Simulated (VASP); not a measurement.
Wanted: the native input for a VASP 6.6.1 run.

* Task: electric field gradients
* Functional: r2SCAN
* Potentials or basis: VASP PAW PBE potentials, release 64 (Zn, S)
* Cutoff: 520 eV
* k mesh: 8 × 8 × 2
* Occupations: fermi-dirac, width 0.02 eV
* Spin: no spin polarisation
* Dipole correction: no
* Further INCAR settings: LREAL = Auto; ALGO = Normal; EDIFF = 1e-08; NBANDS = 86

ZnS:

```
Zn S
1.0
     3.80633    0.00000    0.00000
    -1.90317    3.29638    0.00000
     0.00000    0.00000   24.91098
Zn S
8 8
Direct
  0.33333 0.66667 0.12484
  0.00000 0.00000 0.00025
  0.66667 0.33333 0.62481
  0.66667 0.33333 0.87526
  0.00000 0.00000 0.75001
  0.33333 0.66667 0.37527
  0.00000 0.00000 0.49996
  0.66667 0.33333 0.24997
  0.66667 0.33333 0.34389
  0.66667 0.33333 0.96905
  0.33333 0.66667 0.21849
  0.00000 0.00000 0.59354
  0.00000 0.00000 0.09379
  0.00000 0.00000 0.84380
  0.33333 0.66667 0.46888
  0.66667 0.33333 0.71859
```

The input as run:

POSCAR

```
ZnS
1.0
    3.8063306180      0.0000000000      0.0000000000
   -1.9031653090      3.2963790104      0.0000000000
    0.0000000000      0.0000000000     24.9109767200
Zn S
8 8
Direct
    0.3333333333      0.6666666667      0.1248427000
    0.0000000000      0.0000000000      0.0002512000
    0.6666666667      0.3333333333      0.6248088900
    0.6666666667      0.3333333333      0.8752558000
    0.0000000000      0.0000000000      0.7500102400
    0.3333333333      0.6666666667      0.3752744800
    0.0000000000      0.0000000000      0.4999590700
    0.6666666667      0.3333333333      0.2499696000
    0.6666666667      0.3333333333      0.3438889100
    0.6666666667      0.3333333333      0.9690531000
    0.3333333333      0.6666666667      0.2184879700
    0.0000000000      0.0000000000      0.5935355200
    0.0000000000      0.0000000000      0.0937900900
    0.0000000000      0.0000000000      0.8437991100
    0.3333333333      0.6666666667      0.4688775700
    0.6666666667      0.3333333333      0.7185927400
```

INCAR.step1

```
SYSTEM = ZnS
ALGO     = Normal         ! electronic algorithm
EDIFF    = 1E-4           ! SCF threshold, eV
ENCUT    = 520            ! plane-wave cutoff, eV
GGA      = PE             ! functional
ISMEAR   = -1             ! smearing method
LASPH    = .True.         ! aspherical terms in the spheres
LCHARG   = .False.        ! write CHGCAR
LREAL    = Auto         
LWAVE    = .True.         ! write WAVECAR
NBANDS   = 86             ! bands
NELM     = 100            ! most SCF steps
PREC     = Accurate       ! precision mode
SIGMA    = 0.02           ! smearing width, eV
```

INCAR.step2

```
SYSTEM = ZnS
ALGO     = Normal         ! electronic algorithm
EDIFF    = 1E-8           ! SCF threshold, eV
ENCUT    = 520            ! plane-wave cutoff, eV
ISIF     = 2              ! what is computed and relaxed
ISMEAR   = -1             ! smearing method
ISTART   = 1            
LASPH    = .True.         ! aspherical terms in the spheres
LCHARG   = .False.        ! write CHGCAR
LEFG     = .True.       
LMIXTAU  = .True.       
LREAL    = Auto         
LWAVE    = .False.        ! write WAVECAR
METAGGA  = R2SCAN         ! meta-GGA
NBANDS   = 86             ! bands
NELM     = 100            ! most SCF steps
PREC     = Accurate       ! precision mode
SIGMA    = 0.02           ! smearing width, eV
```

KPOINTS

```
k-points
0
Gamma
  8 8 2
  0 0 0
```

Potentials or basis: VASP PAW PBE potentials, release 64 (Zn, S).

Command:

```bash
$ cat potpaw_PBE.64/Zn/POTCAR potpaw_PBE.64/S/POTCAR > POTCAR
$ cp INCAR.step1 INCAR
$ mpirun -np 1 vasp_std > vasp.out
$ cp INCAR.step2 INCAR
$ mpirun -np 1 vasp_std > vasp.out
```

It gave:

| Quantity | Value |
| --- | --- |
| Pressure | 0.2 GPa |
| Largest force | 0.023 eV/Å |
| Band gap on the k mesh | 2.76 eV |
| Largest electric field gradient by atom | Zn +1.0, +0.5, +0.1, +0.4, +0.6 (each value once); S +2.6, +2.0, +0.9, +0.3, -0.3, +2.8, -0.0, +2.5 V/Å² |

Caveat: without QUAD_EFG the Cq values of the log hold for a quadrupole moment of 1 mb, not for the nuclei; the PAW data sets were made with another functional, which shifts forces and pressure a little.

It took 72 min on 1 thread of Intel(R) Xeon(R) Platinum 8259CL CPU @ 2.50GHz (Skylake/Cascade Lake) (shared host), peak memory 0.63 GiB.
